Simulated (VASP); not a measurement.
# YNi2H2 (P1) in VASP: single point with PBE

Aim: the single point of YNi2H2 with PBE.

Everything below comes from runs of VASP 6.6.1. Logs are shortened: lines on timing, memory, paths and dates and some standing lists are left out, and cuts for length are marked.

## 1. The cell of the first run

The typed cell holds 5 atoms: a = 3.720 Å, b = 3.695 Å, c = 3.919 Å, α = 89.71°, β = 89.64°, γ = 119.32°.

## 2. Single point, PBE

POSCAR

```
YNi2H2
1.0
    3.7202600000      0.0292460000      0.0119040000
   -1.8348020000      3.2073280000      0.0095800000
    0.0121530000      0.0183100000      3.9186680000
Ni H Y
2 2 1
Direct
    0.3275730000      0.6790270000      0.4954360000
    0.6684980000      0.3428230000      0.5075130000
    0.6736760000      0.3234050000      0.0060460000
    0.3191030000      0.6575510000      0.0071170000
    0.0081680000      0.0009710000      0.9998480000
```

INCAR.step1

```
PREC = Accurate ; ENCUT = 520
EDIFF = 1E-6 ; ISMEAR = -1
SIGMA = 0.1 ; LREAL = False
LASPH = True ; NELM = 120
ALGO = Normal ; ISIF = 2
LWAVE = False ; LCHARG = True
LMAXMIX = 4 ; GGA = PE
NBANDS = 24 ; GGA_COMPAT = False
NEDOS = 2001 ; LORBIT = 11
```

KPOINTS.step1

```
Automatic mesh
0
Gamma
  6 6 5
  0 0.5 0.5
```

INCAR.step2

```
PREC = Accurate ; ENCUT = 520
EDIFF = 1E-6 ; ISMEAR = -5
SIGMA = 0.1 ; LREAL = False
LASPH = True ; NELM = 120
ALGO = Normal ; ISIF = 2
LWAVE = False ; LCHARG = False
LMAXMIX = 4 ; GGA = PE
LORBIT = 10 ; NEDOS = 2001
ICHARG = 11 ; GGA_COMPAT = False
```

KPOINTS.step2

```
Automatic mesh
0
Gamma
  9 9 8
```

Potentials or basis: VASP PAW PBE potentials, release 64 (Ni, H, Y_sv).

The run is started by

```console
cat potpaw_PBE.64/Ni/POTCAR potpaw_PBE.64/H/POTCAR potpaw_PBE.64/Y_sv/POTCAR > POTCAR
cp INCAR.step1 INCAR
cp KPOINTS.step1 KPOINTS
mpirun -np 1 vasp_std > vasp.out
cp INCAR.step2 INCAR
cp KPOINTS.step2 KPOINTS
mpirun -np 1 vasp_std > vasp.out
```

OUTCAR:

```text
PREC = Accurate
   ENCUT = 520
   EDIFF = 1E-6
   ISMEAR = -5
   LREAL = False
   LASPH = True
   NELM = 120
   ISIF = 2
   GGA = PE
   LORBIT = 10
   ICHARG = 11

 ion  position               nearest neighbor table
   1  0.328  0.679  0.495-   4 1.92   2 2.14   2 2.14   2 2.17   5 2.83   5 2.85   5 2.93   5 2.93
                             5 2.94   5 2.98
   2  0.668  0.343  0.508-   3 1.96   3 1.97   1 2.14   1 2.14   1 2.17   5 2.87   5 2.88   5 2.89
                             5 2.91   5 2.94   5 2.95
   3  0.674  0.323  0.006-   2 1.96   2 1.97   5 2.10   5 2.16   5 2.18
   4  0.319  0.658  0.007-   1 1.92   5 2.09   5 2.12   5 2.24
   5  0.008  0.001  1.000-   4 2.09   3 2.10   4 2.12   3 2.16   3 2.18   4 2.24   1 2.83   1 2.85
                             2 2.87   2 2.88   2 2.89   2 2.91   1 2.93   1 2.93   1 2.94   2 2.94

  LATTYP: Found a triclinic cell.
 ALAT       =     3.7203939981
 B/A-ratio  =     1.7202253238
 C/A-ratio  =     1.0533103815
 COS(alpha) =     0.0007347412
 COS(beta)  =     0.0063374892
 COS(gamma) =     0.8640561058

  Lattice vectors:

 A1 = (  -3.7202600000,  -0.0292460000,  -0.0119040000)
 A2 = (  -5.5550620000,   3.1780820000,  -0.0023240000)
 A3 = (  -0.0121530000,  -0.0183100000,  -3.9186680000)

Analysis of symmetry for initial positions (statically):
=====================================================================
 Subroutine PRICEL returns:
 Original cell was already a primitive cell.

 Routine SETGRP: Setting up the symmetry group for a
 triclinic supercell.

 Subroutine GETGRP returns: Found  1 space group operations
 (whereof  1 operations were pure point group operations)
 out of a pool of  2 trial point group operations.

The static configuration has the point symmetry C_1 .

Analysis of symmetry for dynamics (positions and initial velocities):
=====================================================================
 Subroutine PRICEL returns:
 Original cell was already a primitive cell.

 Routine SETGRP: Setting up the symmetry group for a
 triclinic supercell.

 Subroutine GETGRP returns: Found  1 space group operations
 (whereof  1 operations were pure point group operations)
 out of a pool of  2 trial point group operations.

The dynamic configuration has the point symmetry C_1 .

 Subroutine INISYM returns: Found  1 space group operations
 (whereof  1 operations are pure point group operations),
 and found     1 'primitive' translations

----------------------------------------------------------------------------------------

                                     Primitive cell

  volume of cell :      46.9667

  direct lattice vectors                    reciprocal lattice vectors
     3.720260000  0.029246000  0.011904000     0.267599884  0.153089302 -0.001545221
    -1.834802000  3.207328000  0.009580000    -0.002435501  0.310397053 -0.001442779
     0.012153000  0.018310000  3.918668000    -0.000806952 -0.001223880  0.255196974

  length of vectors
     3.720393998  3.695070102  3.918729621     0.308299238  0.310409961  0.255201185

  position of ions in fractional coordinates (direct lattice)
     0.327573000  0.679027000  0.495436000
     0.668498000  0.342823000  0.507513000
     0.673676000  0.323405000  0.006046000
     0.319103000  0.657551000  0.007117000
     0.008168000  0.000971000  0.999848000

  ion indices of the primitive-cell ions
   primitive index   ion index
                 1           1
                 2           2
                 3           3
                 4           4
                 5           5

----------------------------------------------------------------------------------------

 KPOINTS: Automatic mesh

Automatic generation of k-mesh.
 Grid dimensions read from file:
 generate k-points for:    9    9    8

 Generating k-lattice:

  Cartesian coordinates                     Fractional coordinates (reciprocal lattice)
     0.029733320  0.017009922 -0.000171691     0.111111111 -0.000000000 -0.000000000
    -0.000270611  0.034488561 -0.000160309    -0.000000000  0.111111111  0.000000000
    -0.000100869 -0.000152985  0.031899622    -0.000000000  0.000000000  0.125000000

  Length of vectors
     0.034255471  0.034489996  0.031900148

  Shift w.r.t. Gamma in fractional coordinates (k-lattice)
     0.000000000  0.000000000  0.000000000

 TETIRR: Found   1942 inequivalent tetrahedra from     3888

 Subroutine IBZKPT returns following result:
 ===========================================

 Found    325 irreducible k-points:

 Following reciprocal coordinates:
            Coordinates               Weight
  0.000000  0.000000  0.000000      1.000000
  0.111111 -0.000000  0.000000      2.000000
  0.222222  0.000000  0.000000      2.000000
  0.333333  0.000000  0.000000      2.000000
  0.444444  0.000000  0.000000      2.000000
 -0.000000  0.111111  0.000000      2.000000
[... 16 lines left out ...]
 -0.111111  0.222222  0.000000      2.000000
  0.000000  0.333333  0.000000      2.000000
 [... further k-points ...]
   k-points           NKPTS =    325   k-points in BZ     NKDIM =    325   number of bands    NBANDS=     20
   number of dos      NEDOS =   2001   number of ions     NIONS =      5
   total plane-waves  NPLWV =  23520
   dimension x,y,z NGX =    28 NGY =   28 NGZ =   30
   dimension x,y,z NGXF=    56 NGYF=   56 NGZF=   60
   ions per type =               2   2   1
   NGX,Y,Z   is equivalent  to a cutoff of  12.51, 12.60, 12.73 a.u.
   NGXF,Y,Z  is equivalent  to a cutoff of  25.02, 25.20, 25.45 a.u.
 SYSTEM =  unknown system
   PREC   = accura    normal or accurate (medium, high low for compatibility)
   ISTART =      0    job   : 0-new  1-cont  2-samecut
   ICHARG =     11    charge: 1-file 2-atom 10-const
   ISPIN  =      1    spin polarized calculation?
   LNONCOLLINEAR =      F non collinear calculations
   LSORBIT =      F    spin-orbit coupling
   LASPH  =      T    aspherical Exc in radial PAW
   ENCUT  =  520.0 eV  38.22 Ry    6.18 a.u.   6.92  6.87  7.29*2*pi/ulx,y,z
   NELM   =    120;   NELMIN=  2; NELMDL=  0     # of ELM steps
   EDIFF  = 0.1E-05   stopping-criterion for ELM
   LREAL  =      F    real-space projection
   EDIFFG = 0.1E-04   stopping-criterion for IOM
   NSW    =      0    number of steps for IOM
   IBRION =     -1    ionic relax: 0-MD 1-quasi-New 2-CG
   NFREE  =      0    steps in history (QN), initial steepest desc. (CG)
   ISIF   =      2    stress and relaxation
   ISYM   =      2    0-nonsym 1-usesym 2-fastsym
   POTIM  = 0.5000    time-step for ionic-motion
   TEBEG  =    0.0;   TEEND  =   0.0 temperature during run
   PSTRESS=    0.0 pullay stress
   NELECT =      33.0000    total number of electrons
   NUPDOWN=      -1.0000    fix difference up-down
   EMIN   =  10.00;   EMAX   =-10.00  energy-range for DOS
   EFERMI =   0.00;   METHOD = LEGACY
   ISMEAR =    -5;   SIGMA  =   0.10  broadening in eV -4-tet -1-fermi 0-gaus
   EFERMI_NEDOS =   21; number of points for ismear=-14 and -15
   IALGO  =     38    algorithm
   IMIX   =      4    mixing-type and parameters
     AMIX     =   0.40;   BMIX     =  1.00
     AMIX_MAG =   1.60;   BMIX_MAG =  1.00
  volume/ion in A,a.u.               =       9.39        63.39
  Fermi-wavevector in a.u.,A,eV,Ry     =   1.455402  2.750310 28.819778  2.118194
  Thomas-Fermi vector in A             =   2.572440
   LORBIT       =     10    0 simple, 1 ext, 2 COOP (PROOUT), +10 PAW based schemes
   GGA     = PE    functional components
   LHFCALC =     F    Hartree Fock is set to
   AEXX    =    0.0000 exact exchange contribution
   IVDW    =     0    specifies the selected vdW correction
   LEPSILON=     F    determine dielectric tensor
   LRPA    =     F    only Hartree local field effects (RPA)
 non-spin polarized calculation
 Fermi weights with tetrahedron method with Bloechl corrections
  energy-cutoff  :      520.00
  volume of cell :       46.97
 maximum number of plane-waves:      1284

 number of electron      33.0000004 magnetization

 Free energy of the ion-electron system (eV)
  ---------------------------------------------------
  ext. energy  EPLUGINS =         0.00000000
  ---------------------------------------------------
  free energy    TOTEN  =       -24.61988735 eV

  energy without entropy =      -24.61988735  energy(sigma->0) =      -24.61988735

 E-fermi :   7.3683     XC(G=0): -12.2614

 val. band max:        7.3851414926   @ k =  -0.0000   0.3333   0.1250
 cond. band min:       7.2929083144   @ k =   0.4444   0.4444   0.3750
 fundamental gap:     -0.0922331782
 Fermi energy:         7.3683397613

 k-point     1 :       0.0000    0.0000    0.0000
  band No.  band energies     occupation
      1     -34.3943      2.00000
      2     -14.4167      2.00000
      3     -14.3921      2.00000
      4     -14.3866      2.00000
      5      -2.3127      2.00000
      6       1.9713      2.00000
[... 12 lines left out ...]
     19       9.1243      0.00000
     20       9.4900      0.00000

 k-point     2 :       0.1111   -0.0000    0.0000
  band No.  band energies     occupation
      1     -34.3898      2.00000
      2     -14.4570      2.00000
      3     -14.4113      2.00000
      4     -14.3980      2.00000
      5      -2.0633      2.00000
      6       2.1230      2.00000
[... 12 lines left out ...]
     19       9.0051      0.00000
     20      10.1350      0.00000
[... 465 lines left out ...]
      3     -14.4243      2.00000
      4     -14.4004      2.00000
      5      -1.5484      2.00000
      6       2.4226      2.00000
[... 12 lines left out ...]
     19       8.5969      0.00000
     20      11.6695      0.00000

 k-point    24 :       0.0000    0.3333    0.0000
  band No.  band energies     occupation
      1     -34.3637      2.00000
      2     -14.8031      2.00000
      3     -14.4627      2.00000
      4     -14.3813      2.00000
      5      -0.4318      2.00000
      6       1.7043      2.00000
[... 12 lines left out ...]
     19       9.6168      0.00000
     20      11.4310      0.00000

 [... further k-points ...]
[... 5 lines left out ...]
  --------------------------------------------------------------------------------------
  -------------------------------------------------------------------------------------
  Total       10.0486908     10.2267682      1.7699697     -0.3708142     -0.1369281     -0.0905179
  in kB      342.7916251    348.8663889     60.3790884    -12.6496077     -4.6710382     -3.0878425
  external PRESSURE =     250.6790342 kB  Pullay stress =       0.0000000 kB

 VOLUME and BASIS-vectors are now :
 -----------------------------------------------------------------------------
  energy-cutoff  :      520.00
  volume of cell :       46.97
      direct lattice vectors                 reciprocal lattice vectors
     3.720260000  0.029246000  0.011904000     0.267599884  0.153089302 -0.001545221
    -1.834802000  3.207328000  0.009580000    -0.002435501  0.310397053 -0.001442779
     0.012153000  0.018310000  3.918668000    -0.000806952 -0.001223880  0.255196974

 POSITION                                       TOTAL-FORCE (eV/Angst)
 -----------------------------------------------------------------------------------
     -0.02120      2.19651      1.95185         0.468374     -0.297324     -0.009765
      1.86414      1.12839      2.00002        -0.170947     -0.017706     -0.052549
      1.91294      1.05708      0.03481        -0.309252      0.241383     -0.046585
     -0.01924      2.11844      0.03799         0.374283      0.203604      0.067609
      0.04076      0.02166      3.91818        -0.362458     -0.129956      0.041290
 -----------------------------------------------------------------------------------
    total drift:                               -0.000334      0.000916     -0.000112

  FREE ENERGIE OF THE ION-ELECTRON SYSTEM (eV)
  ---------------------------------------------------
  free  energy   TOTEN  =       -24.6198873453 eV

  energy  without entropy=      -24.6198873453  energy(sigma->0) =      -24.61988735

 total charge

# of ion       s       p       d       f       tot
--------------------------------------------------
    1        0.608   0.512   8.449   0.000   9.569
    2        0.606   0.511   8.449   0.000   9.566
    3        0.545   0.017   0.000   0.000   0.562
    4        0.546   0.017   0.000   0.000   0.563
    5        2.204   6.540   1.246   0.093  10.083
--------------------------------------------------
tot          4.509   7.596  18.145   0.093  30.343
```

Wall time 4.9 min (1 thread of Intel Xeon 8481C, shared host); peak memory 0.46 GiB.

What came out:

```yaml
Valence_electrons_inside_the_program's_atomic_spheres: Ni 9.57; H 0.56; Y 10.08
```

Spin polarisation is off, so any magnetic state and its effect on volume and gap are missing.
